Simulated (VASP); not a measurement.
# NiGe (Pmma) in VASP: relaxation of cell and atoms with PBE

Aim: the relaxation of cell and atoms of NiGe with PBE.

Program: VASP 6.6.1. These are calculated values, not measurements. Logs are shortened: lines on timing, memory, paths and dates and some standing lists are left out, and cuts for length are marked.

## 1. The cell of the first run

It takes space group Pmma (No. 51, orthorhombic). Conventional cell: a = 4.541 Å, b = 2.795 Å, c = 4.175 Å, α = 90.00°, β = 90.00°, γ = 90.00°. Ni (site symmetry mm2) has 8 Ge at 2.45 to 2.71 Å and 4 Ni at 2.75 to 2.80 Å within 3.2 Å. Ge (site symmetry mm2) has 8 Ni at 2.45 to 2.71 Å and 4 Ge at 2.80 to 2.84 Å within 3.2 Å.

## 2. Relaxation of cell and atoms, PBE

Input file INCAR:

```
PREC = Accurate ; ENCUT = 600
EDIFF = 1E-7 ; ISMEAR = 0
SIGMA = 0.1 ; LREAL = False
LASPH = True ; NELM = 120
ALGO = Normal ; ISIF = 3
LWAVE = False ; LCHARG = False
GGA = PE ; IBRION = 2
NSW = 100 ; EDIFFG = -0.01
GGA_COMPAT = False ; NELMIN = 4
```

Input file KPOINTS:

```
regular mesh
0
Gamma
  10 16 12
```

Input file POSCAR:

```
NiGe
1.0
    4.5405546254      0.0000000000      0.0000000000
    0.0000000000      2.7954344784      0.0000000000
    0.0000000000      0.0000000000      4.1745105736
Ni Ge
2 2
Direct
    0.7500000000      0.0000000000      0.6851985797
    0.2500000000      0.0000000000      0.3148014203
    0.7500000000      0.5000000000      0.2036433213
    0.2500000000      0.5000000000      0.7963566787
```

Potentials or basis: VASP PAW PBE potentials, release 64 (Ni, Ge_d).

The run is started by

```console
$ cat potpaw_PBE.64/Ni/POTCAR potpaw_PBE.64/Ge_d/POTCAR > POTCAR
$ mpirun -np 1 vasp_std > vasp.out
```

OUTCAR:

```text
PREC = Accurate
   ENCUT = 600
   EDIFF = 1E-7
   ISMEAR = 0
   LREAL = False
   LASPH = True
   NELM = 120
   ISIF = 3
   GGA = PE
   IBRION = 2
   NSW = 100
   EDIFFG = -0.01
   NELMIN = 4

 ion  position               nearest neighbor table
   1  0.750  0.000  0.685-   3 2.45   3 2.45   3 2.58   3 2.58   4 2.71   4 2.71   4 2.71   4 2.71
                             2 2.75   2 2.75
   2  0.250  0.000  0.315-   4 2.45   4 2.45   4 2.58   4 2.58   3 2.71   3 2.71   3 2.71   3 2.71
                             1 2.75   1 2.75
   3  0.750  0.500  0.204-   1 2.45   1 2.45   1 2.58   1 2.58   2 2.71   2 2.71   2 2.71   2 2.71
                             4 2.84   4 2.84
   4  0.250  0.500  0.796-   2 2.45   2 2.45   2 2.58   2 2.58   1 2.71   1 2.71   1 2.71   1 2.71
                             3 2.84   3 2.84

  LATTYP: Found a simple orthorhombic cell.
 ALAT       =     2.7954344784
 B/A-ratio  =     1.4933315754
 C/A-ratio  =     1.6242751030

  Lattice vectors:

 A1 = (   0.0000000000,   2.7954344784,   0.0000000000)
 A2 = (   0.0000000000,   0.0000000000,   4.1745105736)
 A3 = (   4.5405546254,   0.0000000000,   0.0000000000)

Analysis of symmetry for initial positions (statically):
=====================================================================
 Subroutine PRICEL returns:
 Original cell was already a primitive cell.

 Routine SETGRP: Setting up the symmetry group for a
 simple orthorhombic supercell.

 Subroutine GETGRP returns: Found  8 space group operations
 (whereof  4 operations were pure point group operations)
 out of a pool of  8 trial point group operations.

The static configuration has the point symmetry C_2h.
 The point group associated with its full space group is D_2h.

Analysis of symmetry for dynamics (positions and initial velocities):
=====================================================================
 Subroutine PRICEL returns:
 Original cell was already a primitive cell.

 Routine SETGRP: Setting up the symmetry group for a
 simple orthorhombic supercell.

 Subroutine GETGRP returns: Found  8 space group operations
 (whereof  4 operations were pure point group operations)
 out of a pool of  8 trial point group operations.

The dynamic configuration has the point symmetry C_2h.
 The point group associated with its full space group is D_2h.

 Subroutine INISYM returns: Found  8 space group operations
 (whereof  4 operations are pure point group operations),
 and found     1 'primitive' translations

----------------------------------------------------------------------------------------

                                     Primitive cell

  volume of cell :      52.9863

  direct lattice vectors                    reciprocal lattice vectors
     4.540554625  0.000000000  0.000000000     0.220237412  0.000000000  0.000000000
     0.000000000  2.795434478  0.000000000     0.000000000  0.357726145  0.000000000
     0.000000000  0.000000000  4.174510574     0.000000000  0.000000000  0.239549040

  length of vectors
     4.540554625  2.795434478  4.174510574     0.220237412  0.357726145  0.239549040

  position of ions in fractional coordinates (direct lattice)
     0.750000000  0.000000000  0.685198580
     0.250000000  0.000000000  0.314801420
     0.750000000  0.500000000  0.203643321
     0.250000000  0.500000000  0.796356679

  ion indices of the primitive-cell ions
   primitive index   ion index
                 1           1
                 2           2
                 3           3
                 4           4

----------------------------------------------------------------------------------------

 KPOINTS: regular mesh

Automatic generation of k-mesh.
 Grid dimensions read from file:
 generate k-points for:   10   16   12

 Generating k-lattice:

  Cartesian coordinates                     Fractional coordinates (reciprocal lattice)
     0.022023741  0.000000000  0.000000000     0.100000000  0.000000000  0.000000000
     0.000000000  0.022357884  0.000000000     0.000000000  0.062500000  0.000000000
     0.000000000  0.000000000  0.019962420     0.000000000  0.000000000  0.083333333

  Length of vectors
     0.022023741  0.022357884  0.019962420

  Shift w.r.t. Gamma in fractional coordinates (k-lattice)
     0.000000000  0.000000000  0.000000000

 Subroutine IBZKPT returns following result:
 ===========================================

 Found    378 irreducible k-points:

 Following reciprocal coordinates:
            Coordinates               Weight
  0.000000  0.000000  0.000000      1.000000
  0.100000  0.000000  0.000000      2.000000
  0.200000  0.000000  0.000000      2.000000
  0.300000  0.000000  0.000000      2.000000
  0.400000  0.000000  0.000000      2.000000
  0.500000  0.000000  0.000000      1.000000
[... 16 lines left out ...]
  0.400000  0.187500  0.000000      4.000000
  0.500000  0.187500  0.000000      2.000000
 [... further k-points ...]
   k-points           NKPTS =    378   k-points in BZ     NKDIM =    378   number of bands    NBANDS=     28
   number of dos      NEDOS =    301   number of ions     NIONS =      4
   total plane-waves  NPLWV =  31104
   dimension x,y,z NGX =    36 NGY =   24 NGZ =   36
   dimension x,y,z NGXF=    72 NGYF=   48 NGZF=   72
   ions per type =               2   2
   NGX,Y,Z   is equivalent  to a cutoff of  13.18, 14.27, 14.34 a.u.
   NGXF,Y,Z  is equivalent  to a cutoff of  26.36, 28.55, 28.67 a.u.
 SYSTEM =  unknown system
   PREC   = accura    normal or accurate (medium, high low for compatibility)
   ISTART =      0    job   : 0-new  1-cont  2-samecut
   ICHARG =      2    charge: 1-file 2-atom 10-const
   ISPIN  =      1    spin polarized calculation?
   LNONCOLLINEAR =      F non collinear calculations
   LSORBIT =      F    spin-orbit coupling
   LASPH  =      T    aspherical Exc in radial PAW
   ENCUT  =  600.0 eV  44.10 Ry    6.64 a.u.   9.07  5.58  8.34*2*pi/ulx,y,z
   NELM   =    120;   NELMIN=  4; NELMDL= -5     # of ELM steps
   EDIFF  = 0.1E-06   stopping-criterion for ELM
   LREAL  =      F    real-space projection
   EDIFFG = -.1E-01   stopping-criterion for IOM
   NSW    =    100    number of steps for IOM
   IBRION =      2    ionic relax: 0-MD 1-quasi-New 2-CG
   NFREE  =      1    steps in history (QN), initial steepest desc. (CG)
   ISIF   =      3    stress and relaxation
   ISYM   =      2    0-nonsym 1-usesym 2-fastsym
   POTIM  = 0.5000    time-step for ionic-motion
   TEBEG  =    0.0;   TEEND  =   0.0 temperature during run
   PSTRESS=    0.0 pullay stress
   NELECT =      48.0000    total number of electrons
   NUPDOWN=      -1.0000    fix difference up-down
   EMIN   =  10.00;   EMAX   =-10.00  energy-range for DOS
   EFERMI =   0.00;   METHOD = LEGACY
   ISMEAR =     0;   SIGMA  =   0.10  broadening in eV -4-tet -1-fermi 0-gaus
   EFERMI_NEDOS =   21; number of points for ismear=-14 and -15
   IALGO  =     38    algorithm
   IMIX   =      4    mixing-type and parameters
     AMIX     =   0.40;   BMIX     =  1.00
     AMIX_MAG =   1.60;   BMIX_MAG =  1.00
  volume/ion in A,a.u.               =      13.25        89.39
  Fermi-wavevector in a.u.,A,eV,Ry     =   1.584044  2.993410 34.139687  2.509196
  Thomas-Fermi vector in A             =   2.683722
   LORBIT       =      0    0 simple, 1 ext, 2 COOP (PROOUT), +10 PAW based schemes
   GGA     = PE    functional components
   LHFCALC =     F    Hartree Fock is set to
   AEXX    =    0.0000 exact exchange contribution
   IVDW    =     0    specifies the selected vdW correction
   LEPSILON=     F    determine dielectric tensor
   LRPA    =     F    only Hartree local field effects (RPA)
 conjugate gradient relaxation of ions
 non-spin polarized calculation
 Gauss-broadening in eV      SIGMA  =   0.10
  energy-cutoff  :      600.00
  volume of cell :       52.99
 maximum number of plane-waves:      1800
   NGX = 19   NGY = 11   NGZ = 17

--------------------------------------- Ionic step        1  -------------------------------------------

 number of electron      47.9999981 magnetization

 Free energy of the ion-electron system (eV)
  ---------------------------------------------------
  ext. energy  EPLUGINS =         0.00000000
  ---------------------------------------------------
  free energy    TOTEN  =       -20.27176827 eV

  energy without entropy =      -20.26394999  energy(sigma->0) =      -20.26785913

------------------------ aborting loop because EDIFF is reached ----------------------------------------

  FORCE on cell =-STRESS in cart. coord.  units (eV):
  Direction    XX          YY          ZZ          XY          YZ          ZX
  --------------------------------------------------------------------------------------
  -------------------------------------------------------------------------------------
  Total        0.4576396     -0.0552749      0.0703555      0.0000000      0.0000000      0.0000000
  in kB       13.8379075     -1.6713779      2.1273794      0.0000000      0.0000000      0.0000000
  external PRESSURE =       4.7646363 kB  Pullay stress =       0.0000000 kB
[... 95 lines left out ...]
  FREE ENERGIE OF THE ION-ELECTRON SYSTEM (eV)
  ---------------------------------------------------
  free  energy   TOTEN  =       -20.2739085754 eV

  energy  without entropy=      -20.2661322476  energy(sigma->0) =      -20.27002041

[... ionic steps 4 to 11 ...]

--------------------------------------- Ionic step       12  -------------------------------------------

 number of electron      48.0000013 magnetization

------------------------ aborting loop because EDIFF is reached ----------------------------------------

  FORCE on cell =-STRESS in cart. coord.  units (eV):
  Direction    XX          YY          ZZ          XY          YZ          ZX
  --------------------------------------------------------------------------------------
  -------------------------------------------------------------------------------------
  Total        0.0483759      0.0513028      0.0159078      0.0000000      0.0000000      0.0000000
  in kB        1.4564327      1.5445509      0.4789280      0.0000000      0.0000000      0.0000000
  external PRESSURE =       1.1599705 kB  Pullay stress =       0.0000000 kB
[... 61 lines left out ...]
  energy  without entropy=      -20.2680039904  energy(sigma->0) =      -20.27173905

--------------------------------------- Ionic step       14  -------------------------------------------

 number of electron      48.0000013 magnetization

 Free energy of the ion-electron system (eV)
  ---------------------------------------------------
  ext. energy  EPLUGINS =         0.00000000
  ---------------------------------------------------
  free energy    TOTEN  =       -20.27547449 eV

  energy without entropy =      -20.26800671  energy(sigma->0) =      -20.27174060

 E-fermi :   9.2335     XC(G=0): -12.6388

 val. band max:        9.2329324646   @ k =   0.4000   0.5000   0.5000
 cond. band min:       9.2405789532   @ k =   0.5000   0.2500   0.0833
 fundamental gap:      0.0076464885
 Fermi energy:         9.2335403093

 k-point     1 :       0.0000    0.0000    0.0000
  band No.  band energies     occupation
      1     -15.7652      2.00000
      2     -15.7274      2.00000
      3     -15.6827      2.00000
      4     -15.6492      2.00000
      5     -15.6466      2.00000
      6     -15.6205      2.00000
[... 733 lines left out ...]
     27      12.0508      0.00000
     28      12.0508      0.00000

 [... further k-points ...]
[... 5 lines left out ...]
  --------------------------------------------------------------------------------------
  -------------------------------------------------------------------------------------
  Total        0.0088910     -0.0015711     -0.0269491      0.0000000      0.0000000      0.0000000
  in kB        0.2673863     -0.0472489     -0.8104660      0.0000000      0.0000000      0.0000000
  external PRESSURE =      -0.1967762 kB  Pullay stress =       0.0000000 kB
[... 19 lines left out ...]
  FREE ENERGIE OF THE ION-ELECTRON SYSTEM (eV)
  ---------------------------------------------------
  free  energy   TOTEN  =       -20.2754744903 eV

  energy  without entropy=      -20.2680067086  energy(sigma->0) =      -20.27174060

 reached required accuracy - stopping structural energy minimisation
```

Run time: 26 min. Hardware: 1 thread of Intel Xeon 6975P-C (Granite Rapids), shared host; peak memory 0.68 GiB.

What came out:

```yaml
Free_energy: -20.2755 eV
Relaxed_volume: 13.32 Å³/atom
Relaxed_cell: a = 4.606 Å, b = 2.785 Å, c = 4.154 Å, α = 90.00°, β = 90.00°, γ = 90.00°
Space_group_after_relaxing_to_0.1_Å: Pmma (No. 51)
Energy_gained_by_relaxing: 0.9 meV/atom
Ionic_steps: 14
Pressure_after_relaxing: 0.0 GPa
Largest_force_after_relaxing: 0.005 eV/Å
Band_gap_on_the_k_mesh: zero (bands 24 and 25 overlap by 2.05 eV)
```

Forces in eV/Å, atoms in the order of the input:
```
Ni   0.000  0.000 -0.003
Ni   0.000  0.000  0.003
Ge   0.000  0.000  0.005
Ge   0.000  0.000 -0.005
```

Step by step:
```
step  energy change (eV)  largest force (eV/Å)  pressure (GPa)  volume (Å³)
   1              0.0000                0.0542            0.48        52.99
   2             -0.0019                0.0250           -0.20        53.29
   3             -0.0021                0.0177           -0.63        53.48
   4             -0.0032                0.0284           -0.28        53.35
   5             -0.0033                0.0462           -0.05        53.29
   6             -0.0033                0.0419           -0.07        53.30
   7             -0.0036                0.0188            0.08        53.26
   8             -0.0037                0.0070            0.12        53.23
   9             -0.0036                0.0169            0.26        53.18
  10             -0.0037                0.0022            0.10        53.22
  11             -0.0037                0.0021            0.14        53.21
  12             -0.0037                0.0010            0.12        53.22
  13             -0.0037                0.0070           -0.09        53.29
  14             -0.0037                0.0054           -0.02        53.27
```

Final structure:
```
CELL_PARAMETERS angstrom
4.60624 0.00000 0.00000
0.00000 2.78455 0.00000
0.00000 0.00000 4.15353
ATOMIC_POSITIONS crystal
Ni 0.75000 0.00000 0.68672
Ni 0.25000 0.00000 0.31328
Ge 0.75000 0.50000 0.20457
Ge 0.25000 0.50000 0.79543
```

Levels at points of the mesh, in eV from the Fermi level:
| k point | band 22 | band 23 | band 24 | band 25 | band 26 | band 27 |
| --- | --- | --- | --- | --- | --- | --- |
| (0.00, 0.00, 0.00) | -1.48 | -1.15 | -0.54 | -0.12 | 2.77 | 2.90 |
| (0.50, 0.00, 0.00) | -1.37 | -1.03 | -1.03 | 1.14 | 1.14 | 5.59 |
| (0.00, 0.50, 0.00) | -0.82 | -0.44 | 1.50 | 1.80 | 1.87 | 2.90 |
| (0.50, 0.50, 0.00) | -1.48 | -0.39 | -0.39 | 1.94 | 1.94 | 3.89 |
| (0.00, 0.00, 0.50) | -1.21 | -1.12 | -0.81 | 0.23 | 0.40 | 7.19 |
| (0.50, 0.00, 0.50) | -1.27 | -1.06 | -1.06 | 5.15 | 5.15 | 7.16 |
| (0.00, 0.50, 0.50) | -1.35 | -0.56 | -0.55 | 0.69 | 0.94 | 1.62 |
| (0.50, 0.50, 0.50) | -1.84 | -0.91 | -0.91 | -0.16 | -0.16 | 1.71 |

Spin polarisation is off, so any magnetic state and its effect on volume and gap are missing.
